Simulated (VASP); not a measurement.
# TiS2 (C2/m) in VASP: single point with PBE

Aim: the single point of TiS2 with PBE.

Everything below comes from runs of VASP 6.6.1. Logs are shortened: lines on timing, memory, paths and dates and some standing lists are left out, and cuts for length are marked.

## Step 1: The cell of the first run

The structure is monoclinic, space group C2/m (No. 12). Conventional cell: a = 6.030 Å, b = 3.413 Å, c = 6.468 Å, α = 90.00°, β = 90.00°, γ = 90.00°. Ti (site symmetry 2/m) has 6 S at 2.44 to 2.46 Å within 3.2 Å. Within 3.2 Å of S (site symmetry m) lie 3 Ti at 2.44 to 2.46 Å.

## Step 2: Single point, PBE, non-collinear spin, zero start, spin-orbit coupling

INCAR reads:

```
SYSTEM = TiS2
PREC = Accurate
ENCUT = 500
EDIFF = 1E-6
ISMEAR = 0
SIGMA = 0.05
LREAL = .FALSE.
LASPH = .TRUE.
NELM = 200
ALGO = Normal
ISIF = 2
LWAVE = .FALSE.
LCHARG = .FALSE.
MAGMOM = 0 0 0 0 0 0 0 0 0
LORBIT = 11
LSORBIT = .TRUE.
GGA_COMPAT = .FALSE.
LORBMOM = .TRUE.
LMAXMIX = 4
GGA = PE
NBANDS = 37
KPAR = 4
```

KPOINTS reads:

```
Automatic mesh
0
G
  12 12 6
  0 0 0
```

POSCAR reads:

```
TiS2
1.0
    3.4129687387      0.0000000000      0.0000000000
   -1.7064843693      3.0148319827      0.0000000000
    0.0000000000      0.0000000000      6.4679174893
Ti S
1 2
Direct
    0.0000000000      0.0000000000      0.0000000000
    0.3333333333      0.6666666667      0.2196364634
    0.6666666667      0.3333333333      0.7803635366
```

Potentials or basis: VASP PAW PBE potentials, release 64 (Ti_sv, S).

Launch:

```bash
$ cat potpaw_PBE.64/Ti_sv/POTCAR potpaw_PBE.64/S/POTCAR > POTCAR
$ mpirun -np 4 vasp_ncl > vasp.out
```

OUTCAR:

```text
SYSTEM = TiS2
   PREC = Accurate
   ENCUT = 500
   EDIFF = 1E-6
   ISMEAR = 0
   LREAL = .FALSE.
   LASPH = .TRUE.
   NELM = 200
   ISIF = 2
   LORBIT = 11
   LSORBIT = .TRUE.
   GGA = PE

 ion  position               nearest neighbor table
   1  0.000  0.000  0.000-   2 2.44   3 2.44   3 2.44   2 2.44   3 2.46   2 2.46
   2  0.333  0.667  0.220-   1 2.44   1 2.44   1 2.46
   3  0.667  0.333  0.780-   1 2.44   1 2.44   1 2.46

  LATTYP: Found a base centered orthorhombic cell.
 ALAT       =     3.4129687387
 B/A-ratio  =     1.7666918238
 C/A-ratio  =     1.8951001267

  Lattice vectors:

 A1 = (   1.7064843693,  -3.0148319827,   0.0000000000)
 A2 = (   1.7064843694,   3.0148319827,   0.0000000000)
 A3 = (   0.0000000000,   0.0000000000,   6.4679174893)

Analysis of symmetry for initial positions (statically):
=====================================================================
 Subroutine PRICEL returns:
 Original cell was already a primitive cell.

 Routine SETGRP: Setting up the symmetry group for a
 base centered orthorhombic supercell.

 Subroutine GETGRP returns: Found  4 space group operations
 (whereof  4 operations were pure point group operations)
 out of a pool of  8 trial point group operations.

The static configuration has the point symmetry C_2h.

Analysis of symmetry for dynamics (positions and initial velocities):
=====================================================================
 Subroutine PRICEL returns:
 Original cell was already a primitive cell.

 Routine SETGRP: Setting up the symmetry group for a
 base centered orthorhombic supercell.

 Subroutine GETGRP returns: Found  4 space group operations
 (whereof  4 operations were pure point group operations)
 out of a pool of  8 trial point group operations.

The dynamic configuration has the point symmetry C_2h.

Analysis of structural, dynamic, and magnetic symmetry:
=====================================================================
 Subroutine PRICEL returns:
 Original cell was already a primitive cell.

 Routine SETGRP: Setting up the symmetry group for a
 base centered orthorhombic supercell.

 Subroutine GETGRP returns: Found  4 space group operations
 (whereof  4 operations were pure point group operations)
 out of a pool of  8 trial point group operations.

The overall configuration has the point symmetry C_2h.

 Subroutine INISYM returns: Found  4 space group operations
 (whereof  4 operations are pure point group operations),
 and found     1 'primitive' translations

----------------------------------------------------------------------------------------

                                     Primitive cell

  volume of cell :      66.5518

  direct lattice vectors                    reciprocal lattice vectors
     3.412968739  0.000000000  0.000000000     0.293000047  0.165846721  0.000000000
    -1.706484369  3.014831983  0.000000000     0.000000000  0.331693443  0.000000000
     0.000000000  0.000000000  6.467917489     0.000000000  0.000000000  0.154609270

  length of vectors
     3.412968739  3.464289362  6.467917489     0.336681099  0.331693443  0.154609270

  position of ions in fractional coordinates (direct lattice)
     0.000000000  0.000000000  0.000000000
     0.333333333  0.666666667  0.219636463
     0.666666667  0.333333333  0.780363537

  ion indices of the primitive-cell ions
   primitive index   ion index
                 1           1
                 2           2
                 3           3

----------------------------------------------------------------------------------------

 KPOINTS: Automatic mesh

Automatic generation of k-mesh.
 Grid dimensions read from file:
 generate k-points for:   12   12    6

 Generating k-lattice:

  Cartesian coordinates                     Fractional coordinates (reciprocal lattice)
     0.024416671  0.013820560  0.000000000     0.083333333  0.000000000  0.000000000
     0.000000000  0.027641120  0.000000000     0.000000000  0.083333333  0.000000000
     0.000000000  0.000000000  0.025768212     0.000000000  0.000000000  0.166666667

  Length of vectors
     0.028056758  0.027641120  0.025768212

  Shift w.r.t. Gamma in fractional coordinates (k-lattice)
     0.000000000  0.000000000  0.000000000

 Subroutine IBZKPT returns following result:
 ===========================================

 Found    242 irreducible k-points:

 Following reciprocal coordinates:
            Coordinates               Weight
  0.000000  0.000000  0.000000      1.000000
  0.083333 -0.000000  0.000000      4.000000
  0.166667 -0.000000  0.000000      4.000000
  0.250000 -0.000000  0.000000      4.000000
  0.333333 -0.000000  0.000000      4.000000
  0.416667 -0.000000  0.000000      4.000000
[... 16 lines left out ...]
  0.333333  0.166667  0.000000      4.000000
  0.416667  0.166667  0.000000      4.000000
 [... further k-points ...]
[... 32 lines left out ...]
   EFERMI =   0.00;   METHOD = LEGACY
   ISMEAR =     0;   SIGMA  =   0.05  broadening in eV -4-tet -1-fermi 0-gaus
   EFERMI_NEDOS =   21; number of points for ismear=-14 and -15
   IALGO  =     38    algorithm
   IMIX   =      4    mixing-type and parameters
     AMIX     =   0.40;   BMIX     =  1.00
     AMIX_MAG =   1.60;   BMIX_MAG =  1.00
  volume/ion in A,a.u.               =      22.18       149.70
  Fermi-wavevector in a.u.,A,eV,Ry     =   1.165267  2.202034 18.474618  1.357846
  Thomas-Fermi vector in A             =   2.301794
   LORBIT       =     11    0 simple, 1 ext, 2 COOP (PROOUT), +10 PAW based schemes
   GGA     = PE    functional components
   LHFCALC =     F    Hartree Fock is set to
   AEXX    =    0.0000 exact exchange contribution
   IVDW    =     0    specifies the selected vdW correction
   LEPSILON=     F    determine dielectric tensor
   LRPA    =     F    only Hartree local field effects (RPA)
 Gauss-broadening in eV      SIGMA  =   0.05
  energy-cutoff  :      500.00
  volume of cell :       66.55
 maximum number of plane-waves:      3416
 NGX is ok and might be reduce to    28
   NGX = 13   NGY = 13   NGZ = 23

 number of electron      24.0000000 magnetization       0.0000000      0.0000000      0.0000000

 number of electron      24.0000000 magnetization      -0.0000003     -0.0000000     -0.0000000

 number of electron      24.0000000 magnetization       0.0000013     -0.0000000     -0.0000000

 number of electron      24.0000000 magnetization       0.0000008      0.0000000     -0.0000000

 Free energy of the ion-electron system (eV)
  ---------------------------------------------------
  ext. energy  EPLUGINS =         0.00000000
  ---------------------------------------------------
  free energy    TOTEN  =       -19.96113554 eV

  energy without entropy =      -19.96059949  energy(sigma->0) =      -19.96086751

 E-fermi :   3.9138     XC(G=0):  -9.1775

 val. band max:        3.9117421906   @ k =   0.0000   0.0000   0.3333
 cond. band min:       3.9188156880   @ k =   0.5000  -0.0000   0.5000
 fundamental gap:      0.0070734975
 Fermi energy:         3.9137892880

 k-point     1 :       0.0000    0.0000    0.0000
  band No.  band energies     occupation
      1     -53.8930      1.00000
      2     -53.8930      1.00000
      3     -30.5160      1.00000
      4     -30.5160      1.00000
      5     -29.8780      1.00000
      6     -29.8780      1.00000
[... 925 lines left out ...]
     35      11.0013      0.00000
     36      11.0015      0.00000

 [... further k-points ...]

 [bands above 36 left out]

------------------------ aborting loop because EDIFF is reached ----------------------------------------

  FORCE on cell =-STRESS in cart. coord.  units (eV):
  Direction    XX          YY          ZZ          XY          YZ          ZX
  --------------------------------------------------------------------------------------
  -------------------------------------------------------------------------------------
  Total       -0.4005368     -1.1829383     -0.4795059     -0.0000000     -0.1078215     -0.0000000
  in kB       -9.6425763    -28.4782157    -11.5436891     -0.0000000     -2.5957096     -0.0000000
  external PRESSURE =     -16.5548270 kB  Pullay stress =       0.0000000 kB

 VOLUME and BASIS-vectors are now :
 -----------------------------------------------------------------------------
  energy-cutoff  :      500.00
  volume of cell :       66.55
      direct lattice vectors                 reciprocal lattice vectors
     3.412968739  0.000000000  0.000000000     0.293000047  0.165846721  0.000000000
    -1.706484369  3.014831983  0.000000000     0.000000000  0.331693443  0.000000000
     0.000000000  0.000000000  6.467917489     0.000000000  0.000000000  0.154609270

 POSITION                                       TOTAL-FORCE (eV/Angst)
 -----------------------------------------------------------------------------------
      0.00000      0.00000      0.00000         0.000000      0.000000      0.000000
     -0.00000      2.00989      1.42059        -0.000000     -0.037775     -0.167250
      1.70648      1.00494      5.04733         0.000000      0.037775      0.167250
 -----------------------------------------------------------------------------------
    total drift:                                0.000000     -0.000000     -0.000000

  FREE ENERGIE OF THE ION-ELECTRON SYSTEM (eV)
  ---------------------------------------------------
  free  energy   TOTEN  =       -19.9611355366 eV

  energy  without entropy=      -19.9605994857  energy(sigma->0) =      -19.96086751

 orbital moment (x)

 # of ion     p       d       tot
 ----------------------------------------
  1        -0.000  -0.000  -0.000
  2        -0.000   0.000  -0.000
  3        -0.000   0.000  -0.000
 ----------------------------------------
           -0.000  -0.000  -0.000

 orbital moment (y)

 # of ion     p       d       tot
 ----------------------------------------
  1         0.000  -0.000  -0.000
  2         0.000   0.000   0.000
  3         0.000   0.000   0.000
 ----------------------------------------
            0.000  -0.000   0.000

 orbital moment (z)

 # of ion     p       d       tot
 ----------------------------------------
  1         0.000   0.000   0.000
  2         0.000   0.000   0.000
  3         0.000   0.000   0.000
 ----------------------------------------
            0.000   0.000   0.000

 Spin-Orbit-Coupling matrix elements

 Ion:    1  E_soc:     -0.0107912
 l=   1
     0.0000000    -0.0016824    -0.0016939
    -0.0016824     0.0000000    -0.0016831
    -0.0016939    -0.0016831     0.0000000
 l=   2
     0.0000000    -0.0000286     0.0000000    -0.0000289    -0.0000636
    -0.0000286     0.0000000    -0.0000553    -0.0000462    -0.0000283
     0.0000000    -0.0000553     0.0000000    -0.0000567     0.0000000
    -0.0000289    -0.0000462    -0.0000567     0.0000000    -0.0000286
    -0.0000636    -0.0000283     0.0000000    -0.0000286     0.0000000
 l=   3
     0.0000000     0.0000000     0.0000000     0.0000000     0.0000000     0.0000000     0.0000000
     0.0000000     0.0000000     0.0000000     0.0000000     0.0000000     0.0000000     0.0000000
     0.0000000     0.0000000     0.0000000     0.0000000     0.0000000     0.0000000     0.0000000
     0.0000000     0.0000000     0.0000000     0.0000000     0.0000000     0.0000000     0.0000000
[... 29 lines left out ...]
 l=   2
     0.0000000     0.0000000     0.0000000     0.0000000     0.0000000
     0.0000000     0.0000000     0.0000000     0.0000000     0.0000000
     0.0000000     0.0000000     0.0000000     0.0000000     0.0000000
     0.0000000     0.0000000     0.0000000     0.0000000     0.0000000
     0.0000000     0.0000000     0.0000000     0.0000000     0.0000000
 l=   3
     0.0000000     0.0000000     0.0000000     0.0000000     0.0000000     0.0000000     0.0000000
     0.0000000     0.0000000     0.0000000     0.0000000     0.0000000     0.0000000     0.0000000
     0.0000000     0.0000000     0.0000000     0.0000000     0.0000000     0.0000000     0.0000000
     0.0000000     0.0000000     0.0000000     0.0000000     0.0000000     0.0000000     0.0000000
     0.0000000     0.0000000     0.0000000     0.0000000     0.0000000     0.0000000     0.0000000
     0.0000000     0.0000000     0.0000000     0.0000000     0.0000000     0.0000000     0.0000000
     0.0000000     0.0000000     0.0000000     0.0000000     0.0000000     0.0000000     0.0000000

 total charge

# of ion       s       p       d       tot
------------------------------------------
    1        2.185   6.183   1.766  10.134
    2        1.354   2.369   0.000   3.724
    3        1.354   2.369   0.000   3.724
--------------------------------------------------
tot          4.894  10.922   1.766  17.581

 magnetization (x)

# of ion       s       p       d       tot
------------------------------------------
    1       -0.000   0.000   0.000   0.000
    2       -0.000  -0.000   0.000  -0.000
    3       -0.000  -0.000   0.000  -0.000
--------------------------------------------------
tot         -0.000  -0.000   0.000  -0.000

 magnetization (y)

# of ion       s       p       d       tot
------------------------------------------
    1        0.000   0.000   0.000   0.000
    2        0.000   0.000   0.000   0.000
    3        0.000   0.000   0.000   0.000
--------------------------------------------------
tot          0.000   0.000   0.000   0.000

 magnetization (z)

# of ion       s       p       d       tot
------------------------------------------
    1        0.000   0.000   0.000   0.000
    2        0.000   0.000   0.000   0.000
    3        0.000   0.000   0.000   0.000
--------------------------------------------------
tot          0.000   0.000   0.000   0.000
```

Run time: 11 min. Hardware: 4 MPI ranks of Oxide Virtual Turin-like, shared host; peak memory 0.88 GiB.

Results:

```
Free energy                                           : -19.9611 eV
Pressure                                              : -1.7 GPa
Largest force                                         : 0.171 eV/Å
Net moment                                            : 0.00 μB per cell
Valence electrons inside the program's atomic spheres : Ti 10.13; S 3.72
```

Forces on the atoms (eV/Å):
```
Ti   0.000  0.000  0.000
S    0.000 -0.038 -0.167
S    0.000  0.038  0.167
```

Moments on the atoms (μB; x, y, z):
```
Ti  0.00 0.00 0.00
S   0.00 0.00 0.00
S   0.00 0.00 0.00
```

Caveat: this functional lacks dispersion, which binds layers or chains, so the pressure and a relaxed spacing across them are unreliable.
